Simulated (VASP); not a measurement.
Write the native input for VASP 6.6.1 that does the following.

| Quantity | Value |
| --- | --- |
| Task | single point |
| Functional | r2SCAN |
| Potentials or basis | VASP PAW PBE potentials, release 64 (Cu) |
| Cutoff | 520 eV |
| k mesh | 22 × 22 × 22 |
| Occupations | gaussian, width 0.15 eV |
| Spin | no spin polarisation |
| Dipole correction | no |
| Further INCAR settings | ALGO = Normal; EDIFF = 1e-06; NBANDS = 12 |

Crystal: Cu.

```
CELL_PARAMETERS angstrom
0.00000 1.75327 1.78039
1.75327 0.00000 1.78039
1.75327 1.75327 0.00000
ATOMIC_POSITIONS crystal
Cu 0.00000 0.00000 0.00000
```

This cell differs from its parent crystal: strain -0.030 along x and y, -0.015 along z.

The input as run:

POSCAR

```
Cu
1.0
    0.0000000000      1.7532750000      1.7803875000
    1.7532750000      0.0000000000      1.7803875000
    1.7532750000      1.7532750000      0.0000000000
Cu
1
Direct
    0.0000000000      0.0000000000      0.0000000000
```

INCAR.step1

```
  PREC = Accurate
  ENCUT = 520
  ISMEAR = 0
  SIGMA = 0.15
  LREAL = F
  LASPH = T
  NELM = 100
  NBANDS = 12
  GGA = PE
  ALGO = Normal
  EDIFF = 1E-4
  LWAVE = T
  LCHARG = F
```

INCAR.step2

```
  PREC = Accurate
  ENCUT = 520
  EDIFF = 1E-6
  ISMEAR = 0
  SIGMA = 0.15
  LREAL = F
  LASPH = T
  NELM = 100
  ALGO = Normal
  ISIF = 2
  LWAVE = F
  LCHARG = F
  METAGGA = R2SCAN
  LMIXTAU = T
  NBANDS = 12
  ISTART = 1
```

KPOINTS

```
regular mesh
0
Gamma
  22 22 22
```

Potentials or basis: VASP PAW PBE potentials, release 64 (Cu).

Run with:

```bash
$ cat potpaw_PBE.64/Cu/POTCAR > POTCAR
$ cp INCAR.step1 INCAR
$ mpirun -np 1 vasp_std > vasp.out
$ cp INCAR.step2 INCAR
$ mpirun -np 1 vasp_std > vasp.out
```

It gave:

* Pressure: 8.8 GPa
* Band gap on the k mesh: zero (an odd number of electrons rules out a gap without spin polarisation)

Caveat: the cell differs from its parent crystal (strain -0.030 along x and y, -0.015 along z); the cell stands under pressure; the PAW data sets were made with another functional, which shifts forces and pressure a little.

Run time: 8 min on 1 thread of Intel Xeon 8259CL, on a shared host, peak memory 0.22 GiB.
